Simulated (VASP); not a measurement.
# Ga14SiAs16 (a cell with a defect) in VASP: single point with PBE

Aim: the single point of Ga14SiAs16 (a cell with a defect) with PBE.

All numbers are computed with VASP 6.6.1; they aren't measurements. Logs are shortened: lines on timing, memory, paths and dates and some standing lists are left out, and cuts for length are marked.

## Step 1: The cell of the first run

The cell holds a defect, 31 atoms: a = 9.812 Å, b = 9.812 Å, c = 9.812 Å, α = 109.47°, β = 109.47°, γ = 109.47°.

## Step 2: Single point, PBE

The input, INCAR:

```
SYSTEM = Ga14SiAs16
PREC = Accurate
ENCUT = 400
EDIFF = 1E-6
ISMEAR = -1
SIGMA = 0.01
LREAL = Auto
LASPH = .TRUE.
NELM = 120
ALGO = Normal
ISIF = 2
LWAVE = .FALSE.
LCHARG = .TRUE.
GGA = PE
LELF = .TRUE.
LVHAR = .TRUE.
NELECT = 268.0
NBANDS = 154
GGA_COMPAT = .FALSE.
```

The input, KPOINTS:

```
Automatic mesh
0
G
  1 1 1
  0 0 0
```

The input, POSCAR:

```
Ga14SiAs16
1.0
   -5.6649742000      5.6649742000     -5.6649742000
    5.6649742000      5.6649742000      5.6649742000
    5.6649742000     -5.6649742000     -5.6649742000
Si Ga As
1 14 16
Direct
    0.0120140883      0.0201787327      0.1053719715
    0.0029573833      0.2274690854      0.7235824657
    0.0129037657      0.4692728345      0.4897987002
    0.0079531695      0.7806529816      0.2722248055
    0.2405899748     -0.0072266878      0.7451968625
    0.2490620346      0.4947885729      0.2267418093
    0.2428635950      0.7476705719     -0.0126944091
    0.4925248380      0.0048803400      0.5202873651
    0.5026224126      0.2713676083      0.2524882638
    0.5067118399      0.4952951066     -0.0081861803
    0.5082268512      0.7479028766      0.7441325152
    0.7164504827     -0.0016166005      0.2506465961
    0.7652533528      0.2636481557     -0.0041189067
    0.7446752361      0.5061364622      0.7448238687
    0.7673785169      0.7589515589      0.5178571687
    0.0065684324      0.0067797308      0.7957910912
    0.0080138935      0.1979420312      0.4549595301
    0.0107584779      0.5154966107      0.2545754754
   -0.0013519920      0.7510246031      0.0049453005
    0.2553536784      0.0427489149      0.5200243454
    0.2742157237      0.2860654688      0.3014796608
    0.2473580550      0.4938457619     -0.0251027622
    0.2525139479      0.7424016159      0.7398722134
    0.4670495234      0.0045971966      0.2540259583
    0.5051076843      0.2395010025     -0.0078672909
    0.4827791625      0.4850849983      0.7303848798
    0.5035280655      0.7435600501      0.4888592432
    0.7439737325      0.0079515808      0.0064477787
    0.7648311090      0.2582212996      0.7434142419
    0.7727423542      0.5032924069      0.5030487164
    0.7422478641      0.7528216104      0.2559903980
```

Potentials or basis: VASP PAW PBE potentials, release 64 (Si, Ga_d, As).

Launch:

```bash
> cat potpaw_PBE.64/Si/POTCAR potpaw_PBE.64/Ga_d/POTCAR potpaw_PBE.64/As/POTCAR > POTCAR
> mpirun -np 1 vasp_gam > vasp.out
```

OUTCAR:

```text
SYSTEM = Ga14SiAs16
   PREC = Accurate
   ENCUT = 400
   EDIFF = 1E-6
   ISMEAR = -1
   LREAL = Auto
   LASPH = .TRUE.
   NELM = 120
   ISIF = 2
   GGA = PE
   NELECT = 268.0

 ion  position               nearest neighbor table
   1  0.012  0.020  0.105-  28 2.43  19 2.43  21 2.45  16 2.98
   2  0.003  0.227  0.724-  22 2.50  16 2.50  29 2.51  17 2.57
   3  0.013  0.469  0.490-  18 2.49  23 2.51  30 2.53  17 2.55
   4  0.008  0.781  0.272-  31 2.47  20 2.48  19 2.51  18 2.56
   5  0.241  0.993  0.745-  20 2.46  23 2.48  25 2.49  16 2.54
   6  0.249  0.495  0.227-  21 2.45  22 2.46  27 2.51  18 2.51
[... 8 lines left out ...]
  15  0.767  0.759  0.518-  27 2.45  31 2.48  30 2.48  16 2.52
  16  0.007  0.007  0.796-   2 2.50  15 2.52   5 2.54   1 2.98
  17  0.008  0.198  0.455-  12 2.42   3 2.55   2 2.57
  18  0.011  0.515  0.255-  13 2.48   3 2.49   6 2.51   4 2.56
  19  0.999  0.751  0.005-   1 2.43   7 2.47  14 2.49   4 2.51
  20  0.255  0.043  0.520-   5 2.46   8 2.48   4 2.48
  21  0.274  0.286  0.301-   1 2.45   6 2.45   9 2.48
  22  0.247  0.494  0.975-   6 2.46   7 2.47  10 2.49   2 2.50
  23  0.253  0.742  0.740-   7 2.45  11 2.48   5 2.48   3 2.51
  24  0.467  0.005  0.254-   7 2.47  12 2.48   9 2.53   8 2.54
  25  0.505  0.240  0.992-  13 2.47   9 2.48   5 2.49  10 2.51
  26  0.483  0.485  0.730-  11 2.46  14 2.46  10 2.46
  27  0.504  0.744  0.489-  15 2.45  11 2.48   6 2.51   8 2.52
  28  0.744  0.008  0.006-   1 2.43  13 2.49  11 2.49  12 2.53
  29  0.765  0.258  0.743-  13 2.46   8 2.48  14 2.50   2 2.51
  30  0.773  0.503  0.503-  14 2.47   9 2.48  15 2.48   3 2.53
  31  0.742  0.753  0.256-   4 2.47  15 2.48  10 2.49  12 2.52

  LATTYP: Found a body centered cubic cell.
 ALAT       =    11.3299484000

  Lattice vectors:

 A1 = (  -5.6649742000,   5.6649742000,  -5.6649742000)
 A2 = (   5.6649742000,   5.6649742000,   5.6649742000)
 A3 = (   5.6649742000,  -5.6649742000,  -5.6649742000)

Analysis of symmetry for initial positions (statically):
=====================================================================
 Subroutine PRICEL returns:
 Original cell was already a primitive cell.

 Routine SETGRP: Setting up the symmetry group for a
 body centered cubic supercell.

 Subroutine GETGRP returns: Found  1 space group operations
 (whereof  1 operations were pure point group operations)
 out of a pool of 48 trial point group operations.

The static configuration has the point symmetry C_1 .

Analysis of symmetry for dynamics (positions and initial velocities):
=====================================================================
 Subroutine PRICEL returns:
 Original cell was already a primitive cell.

 Routine SETGRP: Setting up the symmetry group for a
 body centered cubic supercell.

 Subroutine GETGRP returns: Found  1 space group operations
 (whereof  1 operations were pure point group operations)
 out of a pool of 48 trial point group operations.

The dynamic configuration has the point symmetry C_1 .

 Subroutine INISYM returns: Found  1 space group operations
 (whereof  1 operations are pure point group operations),
 and found     1 'primitive' translations

----------------------------------------------------------------------------------------

                                     Primitive cell

  volume of cell :     727.1999

  direct lattice vectors                    reciprocal lattice vectors
    -5.664974200  5.664974200 -5.664974200     0.000000000  0.088261655 -0.088261655
     5.664974200  5.664974200  5.664974200     0.088261655  0.088261655  0.000000000
     5.664974200 -5.664974200 -5.664974200     0.088261655  0.000000000 -0.088261655

  length of vectors
     9.812023138  9.812023138  9.812023138     0.124820830  0.124820830  0.124820830

  position of ions in fractional coordinates (direct lattice)
     0.012014088  0.020178733  0.105371971
     0.002957383  0.227469085  0.723582466
     0.012903766  0.469272835  0.489798700
     0.007953169  0.780652982  0.272224806
     0.240589975  0.992773312  0.745196863
     0.249062035  0.494788573  0.226741809
[... 23 lines left out ...]
     0.772742354  0.503292407  0.503048716
     0.742247864  0.752821610  0.255990398

  ion indices of the primitive-cell ions
   primitive index   ion index
                 1           1
                 2           2
                 3           3
                 4           4
                 5           5
                 6           6
[... 23 lines left out ...]
                30          30
                31          31

----------------------------------------------------------------------------------------

 KPOINTS: Automatic mesh

Automatic generation of k-mesh.
 Grid dimensions read from file:
 generate k-points for:    1    1    1

 Generating k-lattice:

  Cartesian coordinates                     Fractional coordinates (reciprocal lattice)
     0.000000000  0.088261655 -0.088261655     1.000000000  0.000000000  0.000000000
     0.088261655  0.088261655  0.000000000     0.000000000  1.000000000  0.000000000
     0.088261655  0.000000000 -0.088261655     0.000000000  0.000000000  1.000000000

  Length of vectors
     0.124820830  0.124820830  0.124820830

  Shift w.r.t. Gamma in fractional coordinates (k-lattice)
     0.000000000  0.000000000  0.000000000

 Subroutine IBZKPT returns following result:
 ===========================================

 Found      1 irreducible k-points:

 Following reciprocal coordinates:
            Coordinates               Weight
  0.000000  0.000000  0.000000      1.000000
   k-points           NKPTS =      1   k-points in BZ     NKDIM =      1   number of bands    NBANDS=    154
   number of dos      NEDOS =    301   number of ions     NIONS =     31
   total plane-waves  NPLWV = 262144
   dimension x,y,z NGX =    64 NGY =   64 NGZ =   64
   dimension x,y,z NGXF=   128 NGYF=  128 NGZF=  128
   ions per type =               1  14  16
   NGX,Y,Z   is equivalent  to a cutoff of  10.84, 10.84, 10.84 a.u.
   NGXF,Y,Z  is equivalent  to a cutoff of  21.69, 21.69, 21.69 a.u.
 SYSTEM =  Ga14SiAs16
   PREC   = accura    normal or accurate (medium, high low for compatibility)
   ISTART =      0    job   : 0-new  1-cont  2-samecut
   ICHARG =      2    charge: 1-file 2-atom 10-const
   ISPIN  =      1    spin polarized calculation?
   LNONCOLLINEAR =      F non collinear calculations
   LSORBIT =      F    spin-orbit coupling
   LASPH  =      T    aspherical Exc in radial PAW
   ENCUT  =  400.0 eV  29.40 Ry    5.42 a.u.  16.00 16.00 16.00*2*pi/ulx,y,z
   NELM   =    120;   NELMIN=  2; NELMDL= -5     # of ELM steps
   EDIFF  = 0.1E-05   stopping-criterion for ELM
   LREAL  =      T    real-space projection
   EDIFFG = 0.1E-04   stopping-criterion for IOM
   NSW    =      0    number of steps for IOM
   IBRION =     -1    ionic relax: 0-MD 1-quasi-New 2-CG
   NFREE  =      0    steps in history (QN), initial steepest desc. (CG)
   ISIF   =      2    stress and relaxation
   ISYM   =      2    0-nonsym 1-usesym 2-fastsym
   POTIM  = 0.5000    time-step for ionic-motion
   TEBEG  =    0.0;   TEEND  =   0.0 temperature during run
   PSTRESS=    0.0 pullay stress
   NELECT =     268.0000    total number of electrons
   NUPDOWN=      -1.0000    fix difference up-down
   EMIN   =  10.00;   EMAX   =-10.00  energy-range for DOS
   EFERMI =   0.00;   METHOD = LEGACY
   ISMEAR =    -1;   SIGMA  =   0.01  broadening in eV -4-tet -1-fermi 0-gaus
   EFERMI_NEDOS =   21; number of points for ismear=-14 and -15
   IALGO  =     38    algorithm
   IMIX   =      4    mixing-type and parameters
     AMIX     =   0.40;   BMIX     =  1.00
     AMIX_MAG =   1.60;   BMIX_MAG =  1.00
  volume/ion in A,a.u.               =      23.46       158.30
  Fermi-wavevector in a.u.,A,eV,Ry     =   1.173731  2.218030 18.743984  1.377644
  Thomas-Fermi vector in A             =   2.310139
   LORBIT       =      0    0 simple, 1 ext, 2 COOP (PROOUT), +10 PAW based schemes
   GGA     = PE    functional components
   LHFCALC =     F    Hartree Fock is set to
   AEXX    =    0.0000 exact exchange contribution
   IVDW    =     0    specifies the selected vdW correction
   LEPSILON=     F    determine dielectric tensor
   LRPA    =     F    only Hartree local field effects (RPA)
 non-spin polarized calculation
  energy-cutoff  :      400.00
  volume of cell :      727.20
 maximum number of plane-waves:      6558
 NGX is ok and might be reduce to    64
   NGX = 31   NGY = 31   NGZ = 31

 number of electron     268.0000007 magnetization

 Free energy of the ion-electron system (eV)
  ---------------------------------------------------
  ext. energy  EPLUGINS =         0.00000000
  ---------------------------------------------------
  free energy    TOTEN  =      -116.09799152 eV

  energy without entropy =     -116.09797415  energy(sigma->0) =     -116.09798283

 E-fermi :   4.0494     XC(G=0):  -9.4919

 val. band max:        3.9478594281   @ k =   0.0000   0.0000   0.0000
 cond. band min:       4.1509447423   @ k =   0.0000   0.0000   0.0000
 fundamental gap:      0.2030853142
 Fermi energy:         4.0494027137

 k-point     1 :       0.0000    0.0000    0.0000
  band No.  band energies     occupation
      1     -11.3057      2.00000
      2     -11.2983      2.00000
      3     -11.2918      2.00000
      4     -11.2860      2.00000
      5     -11.2803      2.00000
      6     -11.2731      2.00000
[... 138 lines left out ...]
    145       6.1939      0.00000
    146       6.2647      0.00000
 [bands above 146 left out]

------------------------ aborting loop because EDIFF is reached ----------------------------------------

  FORCE on cell =-STRESS in cart. coord.  units (eV):
  Direction    XX          YY          ZZ          XY          YZ          ZX
  --------------------------------------------------------------------------------------
  -------------------------------------------------------------------------------------
  Total       14.1274536     24.4375406     23.9672672      0.0171691     -1.4792146      0.4547096
  in kB       31.1258107     53.8411439     52.8050308      0.0378273     -3.2590272      1.0018228
  external PRESSURE =      45.9239951 kB  Pullay stress =       0.0000000 kB

 VOLUME and BASIS-vectors are now :
 -----------------------------------------------------------------------------
  energy-cutoff  :      400.00
  volume of cell :      727.20
      direct lattice vectors                 reciprocal lattice vectors
    -5.664974200  5.664974200 -5.664974200     0.000000000  0.088261655 -0.088261655
     5.664974200  5.664974200  5.664974200     0.088261655  0.088261655  0.000000000
     5.664974200 -5.664974200 -5.664974200     0.088261655  0.000000000 -0.088261655

 POSITION                                       TOTAL-FORCE (eV/Angst)
 -----------------------------------------------------------------------------------
      0.64318     -0.41456     -0.55068         0.004964     -0.008648     -0.005137
      5.37093     -2.79372     -2.82722        -0.001974      0.003391      0.005092
      5.36002     -0.04318     -0.18938         0.000639     -0.003763     -0.002852
      5.91947      2.92529      2.83518        -0.000579     -0.001017      0.004236
      8.48262      2.76545      0.03958        -0.001366     -0.005726     -0.001315
      2.67652      2.92941      0.10755        -0.004367      0.001823      0.002003
[... 23 lines left out ...]
      1.32333      4.37895     -4.37618        -0.008635      0.011499     -0.006448
      1.51008      7.01935     -1.39028         0.000004      0.005383     -0.003635
 -----------------------------------------------------------------------------------
    total drift:                                0.028245      0.023404     -0.020459

  FREE ENERGIE OF THE ION-ELECTRON SYSTEM (eV)
  ---------------------------------------------------
  free  energy   TOTEN  =      -116.0979915153 eV

  energy  without entropy=     -116.0979741536  energy(sigma->0) =     -116.09798283
```

It took 2.7 min on 1 thread of Intel Xeon (Emerald Rapids), shared host; peak memory 0.57 GiB.

Results:

- Free energy: -116.0980 eV
- Largest force: 0.034 eV/Å

Forces on the atoms (eV/Å):
```
Si   0.005 -0.009 -0.005
Ga  -0.002  0.003  0.005
Ga   0.001 -0.004 -0.003
Ga  -0.001 -0.001  0.004
Ga  -0.001 -0.006 -0.001
Ga  -0.004  0.002  0.002
Ga  -0.002 -0.005  0.004
Ga   0.000 -0.003 -0.002
Ga   0.001  0.001  0.003
Ga   0.001 -0.005 -0.003
Ga   0.003  0.004  0.005
Ga  -0.002 -0.003  0.004
Ga  -0.004 -0.004  0.001
Ga  -0.004  0.004 -0.006
Ga  -0.003  0.000  0.001
As   0.016 -0.006 -0.011
As  -0.022  0.006 -0.011
As   0.016 -0.007 -0.004
As  -0.009 -0.005 -0.005
As   0.018  0.017  0.009
As   0.018  0.012 -0.027
As  -0.012  0.002  0.007
As   0.004  0.008  0.001
As   0.019 -0.011  0.009
As   0.000  0.000 -0.004
As  -0.011 -0.017  0.022
As  -0.001  0.002  0.002
As  -0.003  0.001  0.010
As  -0.014  0.008  0.002
As  -0.009  0.011 -0.006
As   0.000  0.005 -0.004
```

Caveat: the k points lie up to 0.78 Å⁻¹ apart; the cell carries a net charge on a neutralising background, which shifts energy and pressure; the cell is charged against a uniform background, so pressure and absolute levels hang on convention.
